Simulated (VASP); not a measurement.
# W (Im-3m) in VASP: a series of runs

The runs below take W through relaxation of cell and atoms, single point, with PBE.

Everything below comes from runs of VASP 6.6.1. Logs are shortened: lines on timing, memory, paths and dates and some standing lists are left out, and cuts for length are marked.

### Step 1. The cell of the first run

It takes space group Im-3m (No. 229, cubic). The conventional cell has a = 3.165 Å, b = 3.165 Å, c = 3.165 Å, α = 90.00°, β = 90.00°, γ = 90.00°. W (site symmetry m-3m) has 14 W at 2.74 to 3.16 Å within 3.6 Å.

### Step 2. Relaxation of cell and atoms, PBE

Contents of INCAR:

```
PREC = Accurate
ENCUT = 500
EDIFF = 1E-7
ISMEAR = 0
SIGMA = 0.3
LREAL = F
LASPH = T
NELM = 120
ALGO = Normal
ISIF = 3
LWAVE = F
LCHARG = F
GGA = PE
IBRION = 2
NSW = 100
EDIFFG = -0.002
GGA_COMPAT = F
NELMIN = 4
```

Contents of KPOINTS:

```
regular mesh
0
Gamma
  18 18 18
```

Contents of POSCAR:

```
W
1.0
   -1.5824000000      1.5824000000      1.5824000000
    1.5824000000     -1.5824000000      1.5824000000
    1.5824000000      1.5824000000     -1.5824000000
W
1
Direct
    0.0000000000      0.0000000000      0.0000000000
```

Potentials or basis: VASP PAW PBE potentials, release 64 (W_sv).

The run is started by

```console
$ cat potpaw_PBE.64/W_sv/POTCAR > POTCAR
$ mpirun -np 1 vasp_std > vasp.out
```

OUTCAR:

```text
PREC = Accurate
   ENCUT = 500
   EDIFF = 1E-7
   ISMEAR = 0
   LREAL = F
   LASPH = T
   NELM = 120
   ISIF = 3
   GGA = PE
   IBRION = 2
   NSW = 100
   EDIFFG = -0.002
   NELMIN = 4

 ion  position               nearest neighbor table
   1  0.000  0.000  0.000-

  LATTYP: Found a body centered cubic cell.
 ALAT       =     3.1648000000

  Lattice vectors:

 A1 = (  -1.5824000000,   1.5824000000,   1.5824000000)
 A2 = (   1.5824000000,  -1.5824000000,   1.5824000000)
 A3 = (   1.5824000000,   1.5824000000,  -1.5824000000)

Analysis of symmetry for initial positions (statically):
=====================================================================
 Subroutine PRICEL returns:
 Original cell was already a primitive cell.

 Routine SETGRP: Setting up the symmetry group for a
 body centered cubic supercell.

 Subroutine GETGRP returns: Found 48 space group operations
 (whereof 48 operations were pure point group operations)
 out of a pool of 48 trial point group operations.

The static configuration has the point symmetry O_h .

Analysis of symmetry for dynamics (positions and initial velocities):
=====================================================================
 Subroutine PRICEL returns:
 Original cell was already a primitive cell.

 Routine SETGRP: Setting up the symmetry group for a
 body centered cubic supercell.

 Subroutine GETGRP returns: Found 48 space group operations
 (whereof 48 operations were pure point group operations)
 out of a pool of 48 trial point group operations.

The dynamic configuration has the point symmetry O_h .

 Subroutine INISYM returns: Found 48 space group operations
 (whereof 48 operations are pure point group operations),
 and found     1 'primitive' translations

----------------------------------------------------------------------------------------

                                     Primitive cell

  volume of cell :      15.8493

  direct lattice vectors                    reciprocal lattice vectors
    -1.582400000  1.582400000  1.582400000     0.000000000  0.315975733  0.315975733
     1.582400000 -1.582400000  1.582400000     0.315975733  0.000000000  0.315975733
     1.582400000  1.582400000 -1.582400000     0.315975733  0.315975733  0.000000000

  length of vectors
     2.740797198  2.740797198  2.740797198     0.446857167  0.446857167  0.446857167

  position of ions in fractional coordinates (direct lattice)
     0.000000000  0.000000000  0.000000000

  ion indices of the primitive-cell ions
[... 95 lines left out ...]
  volume/ion in A,a.u.               =      15.85       106.96
  Fermi-wavevector in a.u.,A,eV,Ry     =   1.570777  2.968338 33.570210  2.467341
  Thomas-Fermi vector in A             =   2.672460
   LORBIT       =      0    0 simple, 1 ext, 2 COOP (PROOUT), +10 PAW based schemes
   GGA     = PE    functional components
   LHFCALC =     F    Hartree Fock is set to
   AEXX    =    0.0000 exact exchange contribution
   IVDW    =     0    specifies the selected vdW correction
   LEPSILON=     F    determine dielectric tensor
   LRPA    =     F    only Hartree local field effects (RPA)
 conjugate gradient relaxation of ions
 non-spin polarized calculation
 Gauss-broadening in eV      SIGMA  =   0.30
  energy-cutoff  :      500.00
  volume of cell :       15.85
 maximum number of plane-waves:       418
   NGX =  9   NGY =  9   NGZ =  9

--------------------------------------- Ionic step        1  -------------------------------------------

 number of electron      14.0000004 magnetization

 Free energy of the ion-electron system (eV)
  ---------------------------------------------------
  ext. energy  EPLUGINS =         0.00000000
  ---------------------------------------------------
  free energy    TOTEN  =       -12.95647073 eV

  energy without entropy =      -12.93297401  energy(sigma->0) =      -12.94472237

------------------------ aborting loop because EDIFF is reached ----------------------------------------

  FORCE on cell =-STRESS in cart. coord.  units (eV):
  Direction    XX          YY          ZZ          XY          YZ          ZX
  --------------------------------------------------------------------------------------
  -------------------------------------------------------------------------------------
  Total        0.6203967      0.6203967      0.6203967     -0.0000000     -0.0000000     -0.0000000
  in kB       62.7149703     62.7149703     62.7149703     -0.0000000     -0.0000000     -0.0000000
  external PRESSURE =      62.7149703 kB  Pullay stress =       0.0000000 kB
[... 92 lines left out ...]
--------------------------------------- Ionic step        4  -------------------------------------------

 number of electron      14.0000000 magnetization

 Free energy of the ion-electron system (eV)
  ---------------------------------------------------
  ext. energy  EPLUGINS =         0.00000000
  ---------------------------------------------------
  free energy    TOTEN  =       -12.96253167 eV

  energy without entropy =      -12.93879228  energy(sigma->0) =      -12.95066197

 E-fermi :  11.1561     XC(G=0): -13.5299

 val. band max:       11.1549719410   @ k =  -0.2778   0.3333   0.2222
 cond. band min:      11.1717195252   @ k =   0.5000   0.5000   0.2222
 fundamental gap:      0.0167475843
 Fermi energy:        11.1560831647

 k-point     1 :       0.0000    0.0000    0.0000
  band No.  band energies     occupation
      1     -63.0458      2.00000
      2     -26.6361      2.00000
      3     -26.6361      2.00000
      4     -26.6361      2.00000
      5       1.6333      2.00000
      6       9.9661      2.00000
      7       9.9661      2.00000
      8       9.9661      2.00000
      9      13.3778      0.00000
     10      13.3778      0.00000
     11      25.6337      0.00000
[... 309 lines left out ...]
 k-point    24 :       0.3889    0.1111    0.0000
  band No.  band energies     occupation
      1     -62.9229      2.00000
      2     -27.7682      2.00000
      3     -27.0622      2.00000
      4     -26.6955      2.00000
      5       5.4383      2.00000
      6       7.8347      2.00000
      7      10.5454      1.99601
      8      13.1431      0.00000
      9      14.4334      0.00000
     10      17.4181      0.00000
     11      21.8078      0.00000

 [... further k-points ...]

------------------------ aborting loop because EDIFF is reached ----------------------------------------

  FORCE on cell =-STRESS in cart. coord.  units (eV):
  Direction    XX          YY          ZZ          XY          YZ          ZX
  --------------------------------------------------------------------------------------
  -------------------------------------------------------------------------------------
  Total       -0.0007552     -0.0007552     -0.0007552      0.0000000      0.0000000     -0.0000000
  in kB       -0.0748470     -0.0748470     -0.0748470      0.0000000      0.0000000     -0.0000000
  external PRESSURE =      -0.0748470 kB  Pullay stress =       0.0000000 kB
[... 16 lines left out ...]
  FREE ENERGIE OF THE ION-ELECTRON SYSTEM (eV)
  ---------------------------------------------------
  free  energy   TOTEN  =       -12.9625316661 eV

  energy  without entropy=      -12.9387922822  energy(sigma->0) =      -12.95066197

 reached required accuracy - stopping structural energy minimisation
```

CONTCAR:

```text
W
   1.00000000000000
    -1.5928571791175195    1.5928571791175195    1.5928571791175195
     1.5928571791175195   -1.5928571791175195    1.5928571791175195
     1.5928571791175195    1.5928571791175195   -1.5928571791175195
  W
     1
Direct
     0.0000000000000000    0.0000000000000000    0.0000000000000000

  0.00000000E+00  0.00000000E+00  0.00000000E+00
```

Wall time 58 s (1 thread of Intel Xeon (Emerald Rapids), shared host); peak memory 0.16 GiB.

Results:

| Property | Result |
| --- | --- |
| Free energy | -12.9625 eV |
| Relaxed volume | 16.17 Å³/atom |
| Relaxed cell | a = 2.759 Å, b = 2.759 Å, c = 2.759 Å, α = 109.47°, β = 109.47°, γ = 109.47° |
| Space group after relaxing (to 0.1 Å) | Im-3m (No. 229) |
| Energy gained by relaxing | 6.1 meV/atom |
| Ionic steps | 4 |
| Pressure after relaxing | 0.0 GPa |
| Band gap on the k mesh | zero (bands 7 and 8 overlap by 6.22 eV) |

The path:
| step | energy change (eV) | largest force (eV/Å) | pressure (GPa) | volume (Å³) |
| --- | --- | --- | --- | --- |
| 1 | 0.0000 | 0.0000 | 6.27 | 15.85 |
| 2 | 0.0629 | 0.0000 | -18.09 | 17.32 |
| 3 | -0.0061 | 0.0000 | -0.18 | 16.17 |
| 4 | -0.0061 | 0.0000 | -0.01 | 16.17 |

Final structure:
```cif
data_structure
_symmetry_space_group_name_H-M 'P 1'
_symmetry_Int_Tables_number 1
_cell_length_a 2.7589
_cell_length_b 2.7589
_cell_length_c 2.7589
_cell_angle_alpha 109.471
_cell_angle_beta 109.471
_cell_angle_gamma 109.471
_cell_volume 16.17
loop_
_atom_site_label
_atom_site_type_symbol
_atom_site_fract_x
_atom_site_fract_y
_atom_site_fract_z
_atom_site_occupancy
W1 W 0.00000 0.00000 0.00000 1
```

Caveat: so wide a smearing shifts energies and pressures; spin-orbit coupling is left out, which moves the levels of the heavy elements. Zero-point motion and thermal expansion aren't in these numbers.

### Step 3. Single point, PBE

This run uses another cell than the first one, of 16.14 Å³/atom.

Contents of INCAR:

```
SYSTEM = W
ALGO = Normal
EDIFF = 1E-6
ENCUT = 500
GGA = PE
GGA_COMPAT = .FALSE.
ISIF = 2
ISMEAR = 0
LASPH = .TRUE.
LCHARG = .FALSE.
LREAL = .FALSE.
LWAVE = .FALSE.
NBANDS = 13
NELM = 120
PREC = Accurate
SIGMA = 0.3
```

Contents of KPOINTS:

```
k-points
0
G
  18 18 18
  0 0 0
```

Contents of POSCAR:

```
W
1.0
   -1.5919812369      1.5919812369      1.5919812369
    1.5919812369     -1.5919812369      1.5919812369
    1.5919812369      1.5919812369     -1.5919812369
W
1
Direct
    0.0000000000      0.0000000000      0.0000000000
```

Potentials or basis: VASP PAW PBE potentials, release 64 (W_sv).

The run is started by

```console
$ cat potpaw_PBE.64/W_sv/POTCAR > POTCAR
$ mpirun -np 1 vasp_std > vasp.out
```

Run time: 27 s. Hardware: 1 thread of Intel Xeon (Emerald Rapids), shared host; peak memory 0.15 GiB.

It converged, with:

```
Free energy            : -12.9627 eV
Pressure               : 0.5 GPa
Band gap on the k mesh : zero (bands 7 and 8 overlap by 6.24 eV)
```

Levels at points of the mesh, in eV from the Fermi level:
```
           k point  band 4  band 5  band 6  band 7  band 8  band 9  band 10  band 11
(0.00, 0.00, 0.00)  -37.79   -9.53   -1.19   -1.19   -1.19    2.23     2.23    14.48
(0.50, 0.00, 0.00)  -37.79   -6.15   -3.48    0.62    2.11    3.07     6.00    10.80
(0.50, 0.50, 0.50)  -38.64   -5.69   -5.69    5.04    5.04    5.04     8.11     8.11
```

Caveat: so wide a smearing shifts energies and pressures; spin-orbit coupling is left out, which moves the levels of the heavy elements.
